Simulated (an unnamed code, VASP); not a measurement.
Two plane-wave programs on BAs

INCAR

```
PREC = Accurate
ENCUT = 420
EDIFF = 1E-6
ISMEAR = 0
SIGMA = 0.04
LREAL = F
LASPH = T
NELM = 120
ALGO = Normal
ISIF = 2
LWAVE = F
LCHARG = T
LDIPOL = T
IDIPOL = 3
DIPOL = 0.5 0.5 0.653
GGA = CA
LELF = T
LVHAR = T
LVACPOTAV = T
NBANDS = 11
GGA_COMPAT = F
NELMDL = -8
```

File KPOINTS:

```
regular mesh
0
Gamma
  12 12 1
```

The input POSCAR:

```
BAs
1.0
    3.3661435477      0.0000000000      0.0000000000
   -1.6830717739      2.9151658251      0.0000000000
    0.0000000000      0.0000000000     21.3400000000
B As
1 1
Direct
    0.3333333333      0.6666666667      0.6544193272
    0.0000000000      0.0000000000      0.6521200668
```

Input for the unnamed code:

```yaml
crystal:
  lattice:
    - [3.3661435477, 0.0, 0.0]
    - [-1.6830717739, 2.9151658251, 0.0]
    - [0.0, 0.0, 21.34]
  atoms:
    - { symbol: B, position: [0.3333333333, 0.6666666667, 0.6544193272] }
    - { symbol: As, position: [0.0, 0.0, 0.6521200668] }
basis:
  ecutwfc: 420
kpoints:
  mp_grid: { grid: [12, 12, 1] }
hamiltonian:
  xc: lda
  pseudopotentials: { kind: paw, paw: { folder: soft_1 } }
scf:
  occupations: { method: gaussian, width: 0.04 }
  n_extra_bands: 6
  max_iter: 160
output:
  forces: true
  eigenvalues: true
  write_density: true
  write_potential: true
  elf: true
  volumetric_format: npy
efield:
  axis: 3
  dipole_correction: true
```

Alike in both runs: task single point; functional LDA; k mesh 12 × 12 × 1; occupations gaussian, width 0.04 eV; no spin polarisation.

|  | VASP | unnamed code |
| --- | --- | --- |
| version | VASP 6.6.1 | unnamed code |
| potentials or method | VASP PAW LDA potentials, release 64 (B, As), cutoff 420 eV | scalar-relativistic, plane waves, PAW |
| valence electrons in the cell | 8 | 18 |

|  | VASP | unnamed code | unnamed code less VASP |
| --- | --- | --- | --- |
| gap on the k mesh at the Fermi level (eV) | 0.73 | 0.74 | +0.011 |
| least direct gap on the mesh (eV) | 0.73 | 0.74 | +0.011 |
| rms of the force components (eV/Å) | 0.048 | 0.050 | +0.0016 |

LDA's correlation is that of Perdew and Zunger in VASP and of Perdew and Wang (1992) in the unnamed code. Atom by atom the forces differ by 0.002 eV/Å (rms over components). VASP's potentials hold 8 valence electrons a cell and the unnamed code's 18, so a difference there can come from the potentials and not from the codes. The unnamed code's warnings: xc potential rough in thin density.

Cost of the runs:

|  | unnamed code | VASP |
| --- | --- | --- |
| wall time | 3.1 s | not given |
| run on | 2 threads | 1 core |
| processor | AMD EPYC 7R13 (Zen 3) | Intel Xeon 6975P-C (Granite Rapids) |
| launch command | `dft run input.yaml --threads 2 --pin off --max-ram 5120MiB --backend cpu --events-out ev --progress --plain --runs-dir out` | `mpirun -np 1 vasp_std > vasp.out` |

Each run was timed once on a host shared with other jobs, which can slow it. A time includes anything else that the run computed. The unnamed code was a development build.
